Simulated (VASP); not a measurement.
GaAs, 2 atoms in the cell. The cell holds a slab with vacuum, 2 atoms: a = 3.857 Å, b = 3.857 Å, c = 28.000 Å, α = 90.00°, β = 90.00°, γ = 120.00°. 

| Quantity | Value |
| --- | --- |
| Program | VASP 6.6.1 |
| Task | single point |
| Functional | PBE |
| Potentials or basis | VASP PAW PBE potentials, release 64 (Ga_d, As) |
| Cutoff | 400 eV |
| k mesh | 9 × 9 × 1 |
| Occupations | gaussian, width 0.02 eV |
| Spin | no spin polarisation |
| Dipole correction | yes |
| Further INCAR settings | ALGO = Normal; EDIFF = 1e-06; NBANDS = 16; NELMDL = -8 |

Potentials or basis: VASP PAW PBE potentials, release 64 (Ga_d, As).

Command:

```bash
$ cat potpaw_PBE.64/Ga_d/POTCAR potpaw_PBE.64/As/POTCAR > POTCAR
$ mpirun -np 1 vasp_std > vasp.out
```

Hardware: 1 thread of Intel Xeon 8481C, with other jobs on the host.

Task: Estimate the wall time of this run.

Result: It took 100 s on 1 thread of Intel Xeon 8481C, with other jobs on the host, peak memory 0.38 GiB. Counts: scf iterations 25, k points 12.
